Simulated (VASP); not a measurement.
Here is a VASP 6.6.1 calculation.

Contents of POSCAR:

```
Tl
1.0
   -1.9559951735      1.9559951735      1.9559951735
    1.9559951735     -1.9559951735      1.9559951735
    1.9559951735      1.9559951735     -1.9559951735
Tl
1
Direct
    0.0000000000      0.0000000000      0.0000000000
```

File INCAR.step1:

```
SYSTEM = Tl
PREC = Accurate
ENCUT = 600
ISMEAR = -1
SIGMA = 0.05
LREAL = .FALSE.
LASPH = .TRUE.
NELM = 60
GGA = PE
ALGO = Normal
EDIFF = 1E-4
LWAVE = .TRUE.
LCHARG = .FALSE.
```

INCAR.step2

```
SYSTEM = Tl
PREC = Accurate
ENCUT = 600
EDIFF = 1E-7
ISMEAR = -1
SIGMA = 0.05
LREAL = .FALSE.
LASPH = .TRUE.
NELM = 60
ALGO = Normal
ISIF = 3
LWAVE = .FALSE.
LCHARG = .FALSE.
METAGGA = R2SCAN
LMIXTAU = .TRUE.
IBRION = 2
NSW = 60
EDIFFG = -0.01
PSTRESS = 20.0
ISTART = 1
```

File KPOINTS:

```
regular mesh
0
G
  10 10 10
  0 0 0
```

Potentials or basis: VASP PAW PBE potentials, release 64 (Tl_d).

Launch:

```console
$ cat potpaw_PBE.64/Tl_d/POTCAR > POTCAR
$ cp INCAR.step1 INCAR
$ mpirun -np 1 vasp_std > vasp.out
$ cp INCAR.step2 INCAR
$ mpirun -np 1 vasp_std > vasp.out
```

(1) Estimate the relaxed cell.

(2) Predict the space group after relaxing (to 0.1 Å).

Results:

(1) a = 3.332 Å, b = 3.332 Å, c = 3.332 Å, α = 109.47°, β = 109.47°, γ = 109.47°.

(2) Im-3m (No. 229).

The r2SCAN cell relaxation behind this took 78 s of wall time on one MPI rank of Intel Xeon 6975P-C (Granite Rapids). The host was shared with other jobs.
